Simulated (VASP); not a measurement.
**Te2Mo: single point with PBEsol**

Crystal: Te2Mo.

```xyz
6
Lattice="3.4946 0.0000 0.0000 -1.7473 3.0264 0.0000 0.0000 0.0000 13.8798" Properties=species:S:1:pos:R:3 pbc="T T T"
Te    1.7473    1.0088    5.2604
Te    0.0000    2.0176   12.2004
Te    1.7473    1.0088    1.6795
Te    0.0000    2.0176    8.6194
Mo    1.7473    1.0088   10.4099
Mo    0.0000    2.0176    3.4700
```

* Program: VASP 6.6.1
* Task: single point
* Functional: PBEsol
* Potentials or basis: VASP PAW PBE potentials, release 64 (Te, Mo_sv)
* Cutoff: 520 eV
* k mesh: 9 × 9 × 2
* Occupations: fermi-dirac, width 0.05 eV
* Spin: no spin polarisation
* Dipole correction: no
* Further INCAR settings: ALGO = Normal; EDIFF = 1e-07; NBANDS = 35

```yaml
Pressure: 1.1 GPa
Largest_force: 0.226 eV/Å
Band_gap_on_the_k_mesh: 0.74 eV (least direct gap 1.07 eV)
```

Forces in eV/Å, atoms in the order of the input:
```
Te   0.000  0.000  0.226
Te   0.000  0.000  0.226
Te   0.000  0.000 -0.226
Te   0.000  0.000 -0.226
Mo   0.000  0.000  0.000
Mo   0.000  0.000  0.000
```

Stress tensor (GPa, compression positive):
```
0.71 0.00 0.00
0.00 0.71 0.00
0.00 0.00 1.99
```

Levels at points of the mesh, in eV from the valence-band top:
```csv
k point,band 23,band 24,band 25,band 26,band 27,band 28,band 29,band 30
"(0.00, 0.00, 0.00)",-1.06,-1.06,-0.30,0.00,2.98,2.98,3.11,3.11
"(0.00, 0.00, 0.50)",-1.08,-1.08,-0.08,-0.08,3.02,3.02,3.02,3.02
```

Run time: 85 s on 1 thread of Intel(R) Xeon(R) 6975P-C (Granite Rapids), with other jobs on the host, peak memory 0.33 GiB.

Caveat: the PAW data sets were made with another functional, which shifts forces and pressure a little; spin-orbit coupling is left out, which moves the levels of the heavy elements; this functional lacks dispersion, which binds layers or chains, so the pressure and a relaxed spacing across them are unreliable. A k mesh can miss the band edges.
